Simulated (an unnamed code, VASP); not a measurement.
CuO in VASP and in the unnamed code

INCAR

```
PREC = Accurate
ENCUT = 820
EDIFF = 1E-6
ISMEAR = -1
SIGMA = 0.1
LREAL = False
LASPH = True
NELM = 200
ALGO = Normal
ISIF = 2
LWAVE = False
LCHARG = False
ISPIN = 2
MAGMOM = 0 0 1 -1
LORBIT = 11
LMAXMIX = 4
LDAU = True
LDAUTYPE = 2
LDAUL = -1 2
LDAUU = 0 4
LDAUJ = 0 0
LDAUPRINT = 1
GGA = PE
ISYM = 0
NBANDS = 37
GGA_COMPAT = False
```

Contents of KPOINTS:

```
Automatic mesh
0
Gamma
  7 7 4
```

File POSCAR:

```
CuO
1.0
    2.3415000000     -1.7101500000      0.0000000000
    2.3415000000      1.7101500000      0.0000000000
   -0.8640400000      0.0000000000      5.0511300000
O Cu
2 2
Direct
    0.5830000000      0.4170000000      0.2500000000
    0.4170000000      0.5830000000      0.7500000000
    0.0000000000      0.5000000000      0.0000000000
    0.5000000000      0.0000000000      0.5000000000
```

Input for the unnamed code:

```yaml
crystal:
  lattice:
    - [2.3415, -1.71015, 0.0]
    - [2.3415, 1.71015, 0.0]
    - [-0.86404, 0.0, 5.05113]
  atoms:
    - { symbol: O, position: [0.583, 0.417, 0.25] }
    - { symbol: O, position: [0.417, 0.583, 0.75] }
    - { symbol: Cu, position: [0.0, 0.5, 0.0], spin: 1.0 }
    - { symbol: Cu, position: [0.5, 0.0, 0.5], spin: -1.0 }
  symmetry: { detect: false, time_reversal: true }
magnetization:
  spin_polarized: true
hamiltonian:
  xc: pbe
  pseudopotentials: { kind: paw }
  hubbard: { sites: [{ species: Cu, l: d, u_eff: 4.0 }] }
basis:
  ecutwfc: 420
kpoints:
  mp_grid: { grid: [7, 7, 4] }
scf:
  occupations: { method: fermi_dirac, width: 0.1 }
  lower_state_search: "off"
output:
  forces: true
  stress: true
```

Alike in both runs: task single point; functional PBE; k mesh 7 × 7 × 4; occupations fermi-dirac, width 0.1 eV; collinear spin; Hubbard terms Cu d U = 4.0 eV.

|  | VASP | unnamed code |
| --- | --- | --- |
| version | VASP 6.6.1 | unnamed code |
| potentials or method | VASP PAW PBE potentials, release 64 (O, Cu_sv_GW) | PAW, plane waves, scalar-relativistic |
| plane-wave cutoff (eV) | 820 | 420 |
| valence electrons in the cell | 50 | 50 |

|  | VASP | unnamed code | unnamed code less VASP |
| --- | --- | --- | --- |
| pressure (GPa) | 5.5 | 7.9 | +2.36 |
| traceless stress, the component that is largest in VASP (GPa) | 0.69 | 0.69 | +0.002 |
| rms of the force components (eV/Å) | 0.009 | 0.019 | +0.0102 |
| net moment per atom (μB) | 0.00 | 0.00 | 0.000 |
| size of the moment on the site where the two differ most (μB) | 0.62 | 0.53 | -0.091 |

Site moments also hang on the region over which each program counts them. The programs project onto different local orbitals, so the same U acts differently, and such runs can settle in different states. Atom by atom the forces differ by 0.010 eV/Å (rms over components).
